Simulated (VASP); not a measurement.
Here is a VASP 6.6.1 calculation.

The input INCAR:

```
SYSTEM = ZnAs2C
  PREC = Accurate
  ENCUT = 520
  EDIFF = 1E-6
  ISMEAR = -1
  SIGMA = 0.039
  LREAL = Auto
  LASPH = .TRUE.
  NELM = 80
  ALGO = Normal
  ISIF = 2
  LWAVE = .FALSE.
  LCHARG = .TRUE.
  GGA = PE
  LELF = .TRUE.
  LVHAR = .TRUE.
  NBANDS = 66
```

Contents of KPOINTS:

```
Automatic mesh
0
G
  2 2 2
  0 0 0
```

The input POSCAR:

```
ZnAs2C
1.0
    7.0458770000      0.0000000000      0.0000000000
    0.0000000000      7.0458770000      0.0000000000
    0.0000000000      0.0000000000      5.5522940000
Zn As C
4 8 4
Direct
    0.0057619513     -0.0033785716      0.0025596627
   -0.0058114838      0.4949513027     -0.0026552989
    0.4960845896     -0.0039027079     -0.0008020108
    0.5031065686      0.5058135417      0.0074471921
   -0.0003965440      0.2572866373      0.3102546443
    0.2406021280      0.0064816630      0.6961618027
    0.0088474437      0.7571838112      0.2923728463
    0.2487041712      0.4896791414      0.7107943131
    0.5042747695      0.2487344017      0.3022631727
    0.7449367907      0.0092495228      0.7100585812
    0.5055945484      0.7455800037      0.2902023920
    0.7546680136      0.4914129213      0.6977647437
    0.2446329960      0.2528983972      0.5159829433
    0.2655259239      0.7447945799      0.4776033114
    0.7590386548      0.2316475295      0.5103863376
    0.7619922971      0.7569949064      0.5018383393
```

Potentials or basis: VASP PAW PBE potentials, release 64 (Zn, As, C).

The run is started by

```bash
$ cat potpaw_PBE.64/Zn/POTCAR potpaw_PBE.64/As/POTCAR potpaw_PBE.64/C/POTCAR > POTCAR
$ mpirun -np 1 vasp_std > vasp.out
```

Question: Predict the largest force.

Answer: 1.417 eV/Å.

Question: Estimate the band gap on the k mesh.

Answer: Zero (band 52 reaches 4.93 eV, above the bottom of band 53 at 4.70 eV).

Question: Predict the pressure.

Answer: 2.5 GPa.

Forces in eV/Å, atoms in the order of the input:
```
Zn  -0.273  0.644 -0.042
Zn  -0.017  0.281  0.469
Zn  -0.423  0.314  0.012
Zn   0.170 -0.732 -0.715
As   0.208 -0.437 -0.244
As   0.528 -0.784 -0.052
As  -0.150 -0.571  0.432
As   0.434  0.962 -0.336
As  -0.051 -0.251  0.385
As   0.351 -1.286  0.140
As   0.533  0.594  0.746
As  -0.486  0.555 -0.313
C    0.359 -0.169 -0.915
C   -0.704 -0.010  1.211
C   -0.321  1.116 -0.813
C   -0.158 -0.226  0.034
```

Caveat: the k points lie up to 0.57 Å⁻¹ apart; forces of over 1 eV/Å act on the atoms, so gaps and moduli don't describe the material at rest.

Cost: the PBE single point behind this (16 atoms in its input) needed 4.1 min (wall time) on one MPI rank of AMD EPYC 9R45 (Zen 5). The host was shared, so the time is rough.
